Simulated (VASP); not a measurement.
A run of VASP 6.6.1 is set up as follows.

The input INCAR:

```
SYSTEM = Y
PREC = Accurate ; ENCUT = 500
EDIFF = 1E-6 ; ISMEAR = -1
SIGMA = 0.05 ; LREAL = .False.
LASPH = .True. ; NELM = 120
ALGO = Normal ; ISIF = 2
LWAVE = .False. ; LCHARG = .False.
GGA = PE ; NBANDS = 18
GGA_COMPAT = .False.
```

File KPOINTS:

```
Automatic mesh
0
Gamma
  5 5 3
  0 0 0
```

Contents of POSCAR:

```
Y
1.0
    3.6474000000      0.0000000000      0.0000000000
   -1.8237000000      3.1587410578      0.0000000000
    0.0000000000      0.0000000000      5.7306000000
Y
2
Direct
    0.6650370000      0.3502620000      0.7515040000
    0.2988530000      0.6159180000      0.2126720000
```

Potentials or basis: VASP PAW PBE potentials, release 64 (Y_sv).

Run with:

```sh
$ cat potpaw_PBE.64/Y_sv/POTCAR > POTCAR
$ mpirun -np 1 vasp_std > vasp.out
```

(1) Predict the band gap on the k mesh.

(2) Predict the largest force.

## Answers

(1) zero (bands 11 and 12 overlap by 1.07 eV).

(2) 0.778 eV/Å.

Caveat: the k points lie up to 0.40 Å⁻¹ apart, too coarse for converged energies and pressures of a metal.

The PBE single point behind this (2 atoms in its input) took 50 s on one MPI rank of Intel Xeon Platinum 8375C (Ice Lake). The host was shared with other jobs, which can slow a run.
